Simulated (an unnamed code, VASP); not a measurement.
**GaAs in VASP and in the unnamed code**

POSCAR

```
GaAs
1.0
    0.0000000000      2.7089250450      2.7089250450
    2.7089250450      0.0000000000      2.7089250450
    2.7089250450      2.7089250450      0.0000000000
As Ga
1 1
Direct
    0.2500000000      0.2500000000      0.2500000000
    0.0000000000      0.0000000000      0.0000000000
```

INCAR.step1

```
SYSTEM = GaAs
  PREC = Accurate
  ENCUT = 400
  EDIFF = 1E-5
  ISMEAR = 0
  SIGMA = 0.1
  LREAL = .FALSE.
  LASPH = .TRUE.
  NELM = 120
  ALGO = Normal
  ISIF = 2
  LWAVE = .TRUE.
  GGA = PE
  NBANDS = 21
  GGA_COMPAT = .FALSE.
```

INCAR.step2

```
SYSTEM = GaAs
  PREC = Accurate
  ENCUT = 400
  EDIFF = 1E-6
  ISMEAR = 0
  SIGMA = 0.1
  LREAL = .FALSE.
  LASPH = .TRUE.
  NELM = 120
  ALGO = Normal
  ISIF = 2
  LWAVE = .FALSE.
  LCHARG = .TRUE.
  GGA = PE
  LHFCALC = .TRUE.
  AEXX = 0.25
  PRECFOCK = Normal
  LELF = .TRUE.
  LVHAR = .TRUE.
  ISTART = 1
  NBANDS = 21
  GGA_COMPAT = .FALSE.
```

The input KPOINTS:

```
regular mesh
0
G
  5 5 5
  0 0 0
```

input.yaml

```yaml
crystal:
  lattice:
    - [0.0, 2.708925045, 2.708925045]
    - [2.708925045, 0.0, 2.708925045]
    - [2.708925045, 2.708925045, 0.0]
  atoms:
    - { symbol: As, position: [0.25, 0.25, 0.25] }
    - { symbol: Ga, position: [0.0, 0.0, 0.0] }
hamiltonian:
  xc: pbe0
  pseudopotentials: { kind: nc }
kpoints:
  mp_grid: { grid: [5, 5, 5] }
scf:
  occupations: { method: gaussian, width: 0.1 }
output:
  forces: true
  stress: true
  eigenvalues: true
  write_density: true
  write_potential: true
  elf: true
  volumetric_format: npy
```

Change from the starting cell: volume scaled by 0.88.

Alike in both runs: functional PBE0; k mesh 5 × 5 × 5; occupations gaussian, width 0.1 eV; no spin polarisation.

```csv
,VASP,unnamed code
version,VASP 6.6.1,unnamed code
potentials or method,"VASP PAW PBE potentials, release 64 (As_d, Ga_d)",unnamed-code NC
plane-wave cutoff (eV),400,1143
valence electrons in the cell,28,28
task,single point,electron localisation function
```

```csv
,VASP,unnamed code,unnamed code less VASP
gap on the k mesh at the Fermi level (eV),2.54,2.69,+0.150
least direct gap on the mesh (eV),3.23,3.00,-0.231
```

Noted on the unnamed code's run: odd divisions of the mesh miss points on the zone boundary, where band edges often lie, so the gap on the mesh can be too wide.

Run times:

|  | VASP | unnamed code |
| --- | --- | --- |
| wall time | not given | 29 s |
| run on | 1 core | 2 threads |
| processor | AMD EPYC 7R13 (Zen 3) | Intel Xeon 6975P-C (Granite Rapids) |
| launch command | `mpirun -np 1 vasp_std > vasp.out` | `dft run input.yaml --threads 2 --pin off --max-ram 5120MiB --backend cpu --events-out ev --progress --plain --runs-dir out` |

Each time is that of a single run on a shared host, so it is rough. A time includes anything else that the run computed. The unnamed code was a development build.
